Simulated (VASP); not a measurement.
Input of a VASP 6.6.1 run:

Contents of INCAR:

```
PREC = Accurate
ENCUT = 1340
EDIFF = 1E-6
ISMEAR = -1
SIGMA = 0.05
LREAL = False
LASPH = True
NELM = 120
ALGO = Normal
ISIF = 2
LWAVE = False
LCHARG = True
GGA = PE
IVDW = 12
LELF = True
LVHAR = True
NBANDS = 25
GGA_COMPAT = False
```

The input KPOINTS:

```
Automatic mesh
0
Gamma
  9 9 9
```

POSCAR

```
CO2
1.0
   -1.9680779123      1.9680779123      2.9867618252
    1.9680779123     -1.9680779123      2.9867618252
    1.9680779123      1.9680779123     -2.9867618252
O C
4 2
Direct
    0.8750000000      0.9578661391      0.5828661391
    0.3750000000      0.2921338609      0.4171338609
    0.0421338609      0.6250000000      0.9171338609
    0.7078661391      0.1250000000      0.0828661391
    0.0000000000      0.0000000000      0.0000000000
    0.7500000000      0.2500000000      0.5000000000
```

Potentials or basis: VASP PAW PBE potentials, release 64 (O_h, C_h).

Run with:

```console
$ cat potpaw_PBE.64/O_h/POTCAR potpaw_PBE.64/C_h/POTCAR > POTCAR
$ mpirun -np 1 vasp_std > vasp.out
```

(1) Estimate the largest force.

(2) Estimate the dispersion energy per atom.

Answers

(1) 0.003 eV/Å.

(2) -0.102 eV.

The PBE+D3(BJ) single point behind this (6 atoms in its input) took 5.5 min of wall time on one MPI rank of Intel Xeon Platinum 8259CL (Skylake/Cascade Lake). The host was shared, so the time is rough.
